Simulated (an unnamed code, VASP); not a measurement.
# Two plane-wave programs on BeS

```xyz
2
Lattice="0.0000 2.4431 2.3988 2.4431 0.0000 2.3988 2.4431 2.4431 0.0000" Properties=species:S:1:pos:R:3 pbc="T T T"
Be    0.0000    0.0000    0.0000
S     1.2215    1.2215    1.1994
```

Alike in both runs: task single point; functional HSE06; k mesh 6 × 6 × 6; no spin polarisation.

|  | VASP | unnamed code |
| --- | --- | --- |
| version | VASP 6.6.1 | unnamed code |
| potentials or method | VASP PAW PBE potentials, release 64 (Be, S) | scalar-relativistic, plane waves, PAW |
| plane-wave cutoff (eV) | 520 | 420 |
| occupations | gaussian, width 0.01 eV | fixed |
| valence electrons in the cell | 8 | 8 |

```tsv
	VASP	unnamed code	unnamed code less VASP
gap on the k mesh at the Fermi level (eV)	3.90	3.91	+0.011
least direct gap on the mesh (eV)	6.79	6.80	+0.007
```

Cost of the runs:

|  | VASP | unnamed code |
| --- | --- | --- |
| wall time | not given | 6.6 s |
| run on | 1 core | 4 threads |
| processor | virtual AMD Turin | Arm Neoverse V2 |
| launch command | `mpirun -np 1 vasp_std > vasp.out` | `dft run input.yaml --threads 4 --pin off --max-ram 10240MiB --backend cpu --events-out ev --progress --plain --runs-dir out` |

Each time is that of a single run on a host shared with other jobs, which can slow it. A run may also have computed things that aren't shown. The unnamed code was a development build. These times show the scale of the cost.
